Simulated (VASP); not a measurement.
**K3CO: single point with revPBE+D3(BJ)**

The system is K3CO.

```
C O K
1.0
     5.18321    0.00000    0.00000
     0.00000    5.18321    0.00000
     0.00000    0.00000    5.18321
C O K
1 1 3
Direct
  0.00000 0.00000 0.00000
  0.50000 0.50000 0.50000
  0.50000 0.50000 0.00000
  0.00000 0.50000 0.50000
  0.50000 0.00000 0.50000
```

```yaml
Program: VASP 6.6.1
Task: single point
Functional: revPBE
Dispersion: D3(BJ)
Potentials_or_basis: VASP PAW PBE potentials, release 64 (C, O, K_sv)
Cutoff: 600 eV
k_mesh: 5 × 5 × 5
Occupations: fermi-dirac, width 0.05 eV
Spin: no spin polarisation
```

```json
{
 "Pressure": "-0.4 GPa",
 "Band gap on the k mesh": "zero (an odd number of electrons rules out a gap without spin polarisation)",
 "Dispersion energy per atom": "-0.301 eV"
}
```

Levels at points of the mesh, in eV from the Fermi level:
```csv
k point,band 16,band 17,band 18,band 19,band 20,band 21
"(0.00, 0.00, 0.00)",-0.12,-0.12,0.31,0.31,0.31,2.19
```

Wall time 96 s on 1 thread of Intel Xeon 8481C (shared host), peak memory 0.28 GiB.

Caveat: the PAW data sets were made with another functional, which shifts forces and pressure a little.
